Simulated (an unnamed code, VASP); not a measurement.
## InAs: VASP beside the unnamed code

INCAR

```
SYSTEM = InAs
ALGO = Normal ; EDIFF = 1E-6
ENCUT = 520 ; GGA = PE
ISIF = 2 ; ISMEAR = -1
LASPH = .True. ; LCHARG = .False.
LREAL = .False. ; LWAVE = .False.
NBANDS = 16 ; NELM = 60
PREC = Accurate ; SIGMA = 0.02
```

Contents of KPOINTS:

```
k-points
0
Gamma
  8 8 8
  0 0 0
```

POSCAR

```
InAs
1.0
    0.0650020454      3.0585007089      3.0585007089
    3.0585007089      0.0650020454      3.0585007089
    3.0585007089      3.0585007089      0.0650020454
In As
1 1
Direct
    0.0017717275      0.0017717275      0.0017717275
    0.2482282725      0.2482282725      0.2482282725
```

Input for the unnamed code:

```yaml
crystal:
  lattice:
    - [0.0650020454, 3.0585007089, 3.0585007089]
    - [3.0585007089, 0.0650020454, 3.0585007089]
    - [3.0585007089, 3.0585007089, 0.0650020454]
  atoms:
    - { symbol: In, position: [0.0017717275, 0.0017717275, 0.0017717275] }
    - { symbol: As, position: [0.2482282725, 0.2482282725, 0.2482282725] }
kpoints:
  mp_grid: { grid: [8, 8, 8] }
  band_path:
    path:
      - [0.0, 0.0, 0.0]
      - [-0.5, -0.5, 0.0]
      - [-0.375, -0.375, 0.25]
      - [-0.375, 0.0, 0.375]
      - [0.0, 0.0, 0.5]
      - [-0.5, -0.25, 0.25]
      - [-0.01888, -0.01888, -0.01888]
    npoints: 1
hamiltonian:
  xc: pbe
scf:
  occupations: { method: fermi_dirac, width: 0.02 }
  n_extra_bands: 4
output:
  forces: true
  stress: true
  eigenvalues: true
  write_density: true
  write_potential: true
  elf: true
  volumetric_format: npy
```

Change from the starting cell: epitaxial_111 strain -2.0%.

Alike in both runs: task single point; functional PBE; k mesh 8 × 8 × 8; occupations fermi-dirac, width 0.02 eV; no spin polarisation.

```csv
,VASP,unnamed code
version,VASP 6.6.1,unnamed code
potentials or method,"VASP PAW PBE potentials, release 64 (In_d, As)","plane waves, PAW"
plane-wave cutoff (eV),520,420
valence electrons in the cell,18,28
```

The unnamed code gave:

- pressure (GPa): 3.8
- traceless stress, the component that is largest in VASP (GPa): -0.80
- rms of the force components (eV/Å): 0.012

Q: What did VASP give for the same quantities?

A: Pressure (GPa): 3.8; traceless stress, the component that is largest in VASP (GPa): -0.80; rms of the force components (eV/Å): 0.013.

Atom by atom the forces differ by 0.000 eV/Å (rms over components). The functional is the same, so the differences come from potentials, cutoffs and numerics. VASP's potentials hold 18 valence electrons a cell and the unnamed code's 28, so a difference there can come from the potentials and not from the codes.

Run times:

|  | VASP | unnamed code |
| --- | --- | --- |
| wall time | not given | 2.6 s |
| run on | 1 core | 2 threads |
| processor | Intel Xeon 8259CL | AMD EPYC 7R13 (Zen 3) |
| launch command | `mpirun -np 1 vasp_std > vasp.out` | `dft run input.yaml --threads 2 --pin off --max-ram 20275MiB --backend cpu --events-out ev --progress --plain --runs-dir out` |

Each time is that of a single run on a shared host, so it is rough. A time includes anything else that the run computed. The unnamed code was a development build. These times show the scale of the cost.
